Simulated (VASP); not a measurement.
A run of VASP 6.6.1 is set up as follows.

File POSCAR:

```
GaBi
1.0
    4.4597048186      0.0000000000      0.0000000000
   -2.2298524093      3.8622176663      0.0000000000
    0.0000000000      0.0000000000     24.6000000000
Ga Bi
1 1
Direct
    0.3333333333      0.6666666667      0.3177486871
    0.6666666667      0.3333333333      0.3489179795
```

Contents of INCAR.step1:

```
ALGO = Normal
DIPOL = 0.5 0.5 0.333
EDIFF = 1E-5
ENCUT = 440
GGA = PE
GGA_COMPAT = F
IDIPOL = 3
ISMEAR = 0
LASPH = T
LCHARG = F
LDIPOL = T
LREAL = F
LWAVE = T
NBANDS = 21
NELM = 120
NELMDL = -8
PREC = Accurate
SIGMA = 0.01
```

File INCAR.step2:

```
ALGO = Normal
DIPOL = 0.5 0.5 0.333
EDIFF = 1E-6
ENCUT = 440
GGA_COMPAT = F
IDIPOL = 3
ISIF = 2
ISMEAR = 0
ISTART = 1
LASPH = T
LCHARG = F
LDIPOL = T
LMIXTAU = T
LREAL = F
LWAVE = F
METAGGA = R2SCAN
NBANDS = 21
NELM = 120
PREC = Accurate
SIGMA = 0.01
```

KPOINTS

```
k-points
0
Gamma
  6 6 1
```

Potentials or basis: VASP PAW PBE potentials, release 64 (Ga_d, Bi_d).

The run is started by

```sh
$ cat potpaw_PBE.64/Ga_d/POTCAR potpaw_PBE.64/Bi_d/POTCAR > POTCAR
$ cp INCAR.step1 INCAR
$ mpirun -np 1 vasp_std > vasp.out
$ cp INCAR.step2 INCAR
$ mpirun -np 1 vasp_std > vasp.out
```

(1) Predict the band gap on the k mesh.

(2) Predict the largest force.

Answers

(1) 0.43 eV.

(2) 0.012 eV/Å.

Caveat: the PAW data sets were made with another functional, which shifts forces and pressure a little; spin-orbit coupling is left out, which moves the levels of the heavy elements.

Cost: the r2SCAN single point behind this (2 atoms in its input) took 3.7 min on one MPI rank of Intel Xeon 8481C. The host was shared, so the time is rough.
